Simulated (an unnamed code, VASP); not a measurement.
W: VASP beside the unnamed code

```
W
1.0
     3.15445    0.00000    0.00000
     0.00000    3.15445    0.00000
     0.00000    0.00000   28.61780
W
9
Direct
  0.00000 0.00000 0.27955
  0.50000 0.50000 0.33466
  0.00000 0.00000 0.38977
  0.50000 0.50000 0.44489
  0.00000 0.00000 0.50000
  0.50000 0.50000 0.55511
  0.00000 0.00000 0.61023
  0.50000 0.50000 0.66534
  0.00000 0.00000 0.72045
```

Alike in both runs: task single point; functional PBEsol; k mesh 10 × 10 × 1; no spin polarisation.

|  | VASP | unnamed code |
| --- | --- | --- |
| version | VASP 6.6.1 | unnamed code |
| potentials or method | VASP PAW PBE potentials, release 64 (W_sv) | plane-wave PAW, scalar-relativistic |
| plane-wave cutoff (eV) | 520 | 420 |
| occupations | methfessel-paxton of order 1, width 0.1 eV | cold, width 0.1 eV |
| valence electrons in the cell | 126 | 126 |

```tsv
	VASP	unnamed code	unnamed code less VASP
rms of the force components (eV/Å)	0.673	0.669	-0.0044
work function, face that differs most (eV)	4.29	4.30	+0.012
```

VASP's potentials were made for PBE, not for PBEsol, and the unnamed code warns of the same on its side. Atom by atom the forces differ by 0.010 eV/Å (rms over components).

Spin-orbit coupling is off throughout.

Cost of the runs:

- unnamed code: 77 s of wall time on 2 threads of an Intel Xeon at 2.3 GHz, started by `dft run input.yaml --threads 2 --pin off --max-ram 4096MiB --backend cpu --events-out ev --progress --plain --runs-dir out`.

Each time is that of a single run on a shared host, so it is rough. A time includes anything else that the run computed. The unnamed code was a development build.
